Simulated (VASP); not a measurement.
**Fe: single point with BLYP**

The system is Fe.

```
CELL_PARAMETERS angstrom
2.46277 0.00000 0.00000
-1.23139 2.13282 0.00000
0.00000 0.00000 3.88385
ATOMIC_POSITIONS crystal
Fe 0.33333 0.66667 0.25000
Fe 0.66667 0.33333 0.75000
```

This isn't the form of Fe at room conditions, which is bcc.

```json
{
 "Program": "VASP 6.6.1",
 "Task": "single point",
 "Functional": "BLYP",
 "Potentials or basis": "VASP PAW PBE potentials, release 64 (Fe)",
 "Cutoff": "520 eV",
 "k mesh": "16 × 16 × 9",
 "Occupations": "fermi-dirac, width 0.1 eV",
 "Spin": "no spin polarisation"
}
```

```
Pressure               : 11.5 GPa
Band gap on the k mesh : zero (bands 8 and 9 overlap by 1.87 eV)
```

Stress tensor (GPa, compression positive):
```
11.31  0.00  0.00
 0.00 11.31  0.00
 0.00  0.00 11.83
```

Levels at points of the mesh, in eV from the Fermi level:
```
           k point  band 6  band 7  band 8  band 9  band 10  band 11
(0.00, 0.00, 0.00)   -1.19   -1.19   -0.87   -0.87     0.71     0.71
(0.50, 0.00, 0.00)   -1.49   -1.04    0.80    1.03     1.08     2.77
```

Wall time 27 s on 1 thread of Intel(R) Xeon(R) 6975P-C (Granite Rapids), on a shared host, peak memory 0.15 GiB.

Caveat: the cell stands under pressure; the PAW data sets were made with another functional, which shifts forces and pressure a little; the run has no spin polarisation. Spin polarisation is off, so any magnetic state and its effect on volume and gap are missing.
